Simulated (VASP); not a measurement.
# BaTiO3 (Pm-3m) in VASP: further runs, part 2 of 2

VASP 6.6.1. Earlier steps stand in the parts before.

## 4. Single point, PBE, non-collinear spin, zero start, spin-orbit coupling

File INCAR:

```
SYSTEM = BaTiO3
ALGO     = Normal         ! electronic algorithm
EDIFF    = 1E-6           ! SCF threshold, eV
ENCUT    = 600            ! plane-wave cutoff, eV
GGA      = PE             ! functional
GGA_COMPAT= .FALSE.      
ISIF     = 2              ! what is computed and relaxed
ISMEAR   = 0              ! smearing method
LASPH    = .TRUE.         ! aspherical terms in the spheres
LCHARG   = .FALSE.        ! write CHGCAR
LMAXMIX  = 4              ! l up to which the mixer works
LNONCOLLINEAR= .TRUE.         ! non-collinear magnetism
LORBIT   = 11             ! projections on sites
LORBMOM  = .TRUE.       
LREAL    = .FALSE.        ! projectors in reciprocal space
LSORBIT  = .TRUE.         ! spin-orbit coupling
LWAVE    = .FALSE.        ! write WAVECAR
MAGMOM   = 0 0 0 0 0 0 0 0 0 0 0 0 0 0 0 ! initial moments
NBANDS   = 55             ! bands
NELM     = 200            ! most SCF steps
PREC     = Accurate       ! precision mode
SIGMA    = 0.02           ! smearing width, eV
```

File KPOINTS:

```
k-points
0
G
  8 8 8
  0 0 0
```

File POSCAR:

```
BaTiO3
1.0
    4.0192481781      0.0000000000      0.0000000000
    0.0000000000      4.0192481781      0.0000000000
    0.0000000000      0.0000000000      4.0192481781
Ba Ti O
1 1 3
Direct
    0.5000000000      0.5000000000      0.5000000000
    0.0000000000      0.0000000000      0.0000000000
    0.5000000000      0.0000000000      0.0000000000
    0.0000000000      0.5000000000      0.0000000000
    0.0000000000      0.0000000000      0.5000000000
```

Potentials or basis: VASP PAW PBE potentials, release 64 (Ba_sv, Ti_sv, O).

On the command line:

```console
cat potpaw_PBE.64/Ba_sv/POTCAR potpaw_PBE.64/Ti_sv/POTCAR potpaw_PBE.64/O/POTCAR > POTCAR
mpirun -np 1 vasp_ncl > vasp.out
```

OUTCAR:

```text
SYSTEM = BaTiO3
   EDIFF = 1E-6
   ENCUT = 600
   GGA = PE
   ISIF = 2
   ISMEAR = 0
   LASPH = .TRUE.
   LNONCOLLINEAR = .TRUE.
   LORBIT = 11
   LREAL = .FALSE.
   LSORBIT = .TRUE.
   NELM = 200
   PREC = Accurate

 ion  position               nearest neighbor table
   1  0.500  0.500  0.500-   3 2.84   4 2.84   5 2.84   3 2.84   4 2.84   3 2.84   5 2.84   3 2.84
                             4 2.84   5 2.84   4 2.84   5 2.84   2 3.48   2 3.48   2 3.48   2 3.48
   2  0.000  0.000  0.000-   3 2.01   4 2.01   5 2.01   5 2.01   4 2.01   3 2.01   1 3.48   1 3.48
                             1 3.48   1 3.48   1 3.48   1 3.48   1 3.48   1 3.48
   3  0.500  0.000  0.000-   2 2.01   2 2.01   1 2.84   1 2.84   1 2.84   1 2.84
   4  0.000  0.500  0.000-   2 2.01   2 2.01   1 2.84   1 2.84   1 2.84   1 2.84
   5  0.000  0.000  0.500-   2 2.01   2 2.01   1 2.84   1 2.84   1 2.84   1 2.84

  LATTYP: Found a simple cubic cell.
 ALAT       =     4.0192481781
[... 1711 lines left out ...]

# of ion       s       p       d       tot
------------------------------------------
    1        2.007   5.649   0.322   7.979
    2        2.206   6.261   1.685  10.152
    3        1.560   3.463   0.000   5.023
    4        1.560   3.463   0.000   5.023
    5        1.560   3.463   0.000   5.023
--------------------------------------------------
tot          8.893  22.300   2.007  33.201

 magnetization (x)

# of ion       s       p       d       tot
------------------------------------------
    1        0.000   0.000  -0.000   0.000
    2       -0.000   0.000  -0.000  -0.000
    3        0.000   0.000   0.000   0.000
    4       -0.000   0.000   0.000  -0.000
    5        0.000  -0.000   0.000  -0.000
--------------------------------------------------
tot         -0.000   0.000  -0.000  -0.000

 magnetization (y)

# of ion       s       p       d       tot
------------------------------------------
    1        0.000   0.000   0.000   0.000
    2        0.000   0.000   0.000   0.000
    3        0.000  -0.000   0.000  -0.000
    4        0.000   0.000   0.000   0.000
    5       -0.000   0.000   0.000   0.000
--------------------------------------------------
tot          0.000   0.000   0.000   0.000

 magnetization (z)

# of ion       s       p       d       tot
------------------------------------------
    1       -0.000   0.000  -0.000  -0.000
    2       -0.000  -0.000  -0.000  -0.000
    3       -0.000  -0.000   0.000  -0.000
    4        0.000   0.000   0.000   0.000
    5       -0.000   0.000   0.000   0.000
--------------------------------------------------
tot         -0.000  -0.000  -0.000  -0.000
```

OSZICAR:

```text
N       E                     dE             d eps       ncg     rms          rms(c)
DAV:   1     0.513057060738E+03    0.51306E+03   -0.21086E+04  3850   0.173E+03
DAV:   2     0.251338369520E+02   -0.48792E+03   -0.45069E+03  4117   0.475E+02
DAV:   3    -0.465744049956E+02   -0.71708E+02   -0.70183E+02  4918   0.180E+02
DAV:   4    -0.510372606032E+02   -0.44629E+01   -0.44443E+01  5668   0.408E+01
DAV:   5    -0.512447965504E+02   -0.20754E+00   -0.20736E+00  5421   0.757E+00    0.231E+01
DAV:   6    -0.402426270291E+02    0.11002E+02   -0.50945E+01  5699   0.671E+01    0.977E+00
DAV:   7    -0.403752569397E+02   -0.13263E+00   -0.92523E+00  5284   0.248E+01    0.675E+00
DAV:   8    -0.401986516583E+02    0.17661E+00   -0.53086E-01  5171   0.667E+00    0.383E+00
DAV:   9    -0.402019593365E+02   -0.33077E-02   -0.27264E-01  5920   0.555E+00    0.144E+00
DAV:  10    -0.401904942680E+02    0.11465E-01   -0.92113E-02  4948   0.384E+00    0.590E-01
DAV:  11    -0.401860186309E+02    0.44756E-02   -0.22557E-02  5350   0.103E+00    0.293E-01
DAV:  12    -0.401853427910E+02    0.67584E-03   -0.21089E-03  4983   0.554E-01    0.454E-02
DAV:  13    -0.401855403608E+02   -0.19757E-03   -0.30488E-04  5967   0.196E-01    0.119E-01
DAV:  14    -0.401853485368E+02    0.19182E-03   -0.26986E-04  4653   0.257E-01    0.700E-03
DAV:  15    -0.401853522865E+02   -0.37497E-05   -0.20322E-05  5054   0.318E-02    0.605E-03
DAV:  16    -0.401853525859E+02   -0.29947E-06   -0.45807E-06  5116   0.180E-02
   1 F= -.40185353E+02 E0= -.40185353E+02  d E =-.109873E-54  mag=     0.0000     0.0000     0.0000
```

stdout:

```text
POSCAR found type information on POSCAR BaTiO
 POSCAR found :  3 types and       5 ions
 scaLAPACK will be used
 LDA part: xc-table for (Slater+PW92), standard interpolation
 POSCAR, INCAR and KPOINTS ok, starting setup
 FFT: planning ... GRIDC
 FFT: planning ... GRID_SOFT
 FFT: planning ... GRID
 WAVECAR not read
 entering main loop
```

It took 7.5 min on 1 thread of Oxide Virtual Turin-like, shared host; peak memory 0.42 GiB.

Results:

* Free energy: -40.1854 eV
* Pressure: 1.5 GPa
* Net moment: 0.00 μB per cell
* Valence electrons inside the program's atomic spheres: Ba 7.98; Ti 10.15; O 5.02

Moments on the atoms (μB; x, y, z):
```
Ba  0.00 0.00 0.00
Ti  0.00 0.00 0.00
O   0.00 0.00 0.00
O   0.00 0.00 0.00
O   0.00 0.00 0.00
```

## 5. Overview

| level | spin | cutoff (eV) | gap on the mesh (eV) | pressure (GPa) |
| --- | --- | --- | --- | --- |
| PBE | off | 600 | 1.72 | 1.5 |
| r2SCAN | off | 660 | 2.11 | -1.6 |
| PBE | non-collinear, zero start, SOC | 600 | - | 1.5 |

Alike in all rows: task single point; potentials or basis VASP PAW PBE potentials, release 64 (Ba_sv, Ti_sv, O); cell as given; k mesh 8 × 8 × 8; smearing gaussian 0.02 eV.

The pressure there spans -1.6 GPa (r2SCAN) to 1.5 GPa (PBE); a positive pressure means that this level wants a larger cell, a negative one a smaller.

Caveats: spin-orbit coupling is left out, which moves the levels of the heavy elements (at least some runs); the PAW data sets were made with another functional, which shifts forces and pressure a little (at least some runs).

Total energies depend on the potentials used, so only differences within one code and one set of settings carry meaning.
